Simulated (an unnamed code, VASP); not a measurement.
## One calculation of Zn, two programs

```xyz
2
Lattice="2.6648 0.0133 0.0133 -1.3209 2.3011 0.0049 0.0247 0.0247 4.9467" Properties=species:S:1:pos:R:3 pbc="T T T"
Zn    0.0139    1.5447    1.2444
Zn    1.3548    0.7945    3.7205
```

Change from the starting cell: equal xy, yz and zx shear strains of +1 %, crystal datasets.

Alike in both runs: task electric field gradients; functional PBE; k mesh 18 × 18 × 8; occupations fermi-dirac, width 0.03 eV; no spin polarisation.

```csv
,VASP,unnamed code
version,VASP 6.6.1,unnamed code
potentials or method,"VASP PAW PBE potentials, release 64 (Zn), cutoff 520 eV","all-electron PAW with datasets made for the crystal, scalar-relativistic"
```

VASP gave:

```
pressure (GPa)                                                : 0.0
traceless stress, the component that is largest in VASP (GPa) : 0.61
rms of the force components (eV/Å)                            : 0.003
size of Vzz on the site where it differs most (V/Å²)          : 35.4
```

**Question.** Estimate the unnamed code's values.

**Answer.** Pressure (GPa): -0.3; traceless stress, the component that is largest in VASP (GPa): 0.72; rms of the force components (eV/Å): 0.004; size of Vzz on the site where it differs most (V/Å²): 35.3.

Atom by atom the forces differ by 0.001 eV/Å (rms over components). The unnamed code ran all-electron here, and VASP with PAW potentials.

Time and hardware:

- unnamed code: 97 s of wall time on 1 thread of an Intel Xeon Platinum 8488C (Sapphire Rapids), started by `dft run input.yaml --threads 1 --pin off --max-ram 3072MiB --backend cpu --events-out ev --progress --plain --runs-dir out`.

Each time is that of a single run on a shared host, so it is rough. A time includes anything else that the run computed. The unnamed code was a development build.
